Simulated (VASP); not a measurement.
Here is a VASP 6.6.1 calculation.

The input INCAR:

```
SYSTEM = AgBiTeSe
PREC = Accurate
ENCUT = 520
EDIFF = 1E-7
ISMEAR = -1
SIGMA = 0.05
LREAL = .False.
LASPH = .True.
NELM = 80
ALGO = Normal
ISIF = 2
LWAVE = .False.
LCHARG = .True.
GGA = PS
LELF = .True.
LVHAR = .True.
NBANDS = 27
```

Contents of KPOINTS:

```
regular mesh
0
Gamma
  6 6 4
  0 0 0
```

The input POSCAR:

```
AgBiTeSe
1.0
    4.2021930000      0.0140073100      0.0140073100
    0.0140073100      4.2021930000      0.0140073100
    0.0209741667      0.0209741667      6.2922500000
Ag Bi Te Se
1 1 1 1
Direct
    0.0000000000      0.0000000000      0.0000000000
    0.5000000000      0.5000000000      0.5000000000
    0.5000000000      0.5000000000      0.0000000000
    0.0000000000      0.0000000000      0.5000000000
```

Potentials or basis: VASP PAW PBE potentials, release 64 (Ag, Bi_d, Te, Se).

Command:

```console
$ cat potpaw_PBE.64/Ag/POTCAR potpaw_PBE.64/Bi_d/POTCAR potpaw_PBE.64/Te/POTCAR potpaw_PBE.64/Se/POTCAR > POTCAR
$ mpirun -np 1 vasp_std > vasp.out
```

Q: Estimate the band gap on the k mesh.

A: Zero (band 19 reaches 5.97 eV, above the bottom of band 20 at 5.36 eV).

Q: Estimate the pressure.

A: -3.3 GPa.

Stress tensor (GPa, compression positive):
```
-4.11 -0.33 -0.08
-0.33 -4.11 -0.08
-0.08 -0.08 -1.59
```

Caveat: the PAW data sets were made with another functional, which shifts forces and pressure a little; spin-orbit coupling is left out, which moves the levels of the heavy elements.

Run time: the PBEsol single point behind this (4 atoms in its input) took 46 s (wall time) on one MPI rank of Intel Xeon 6975P-C (Granite Rapids). The host was shared, so the time is rough.
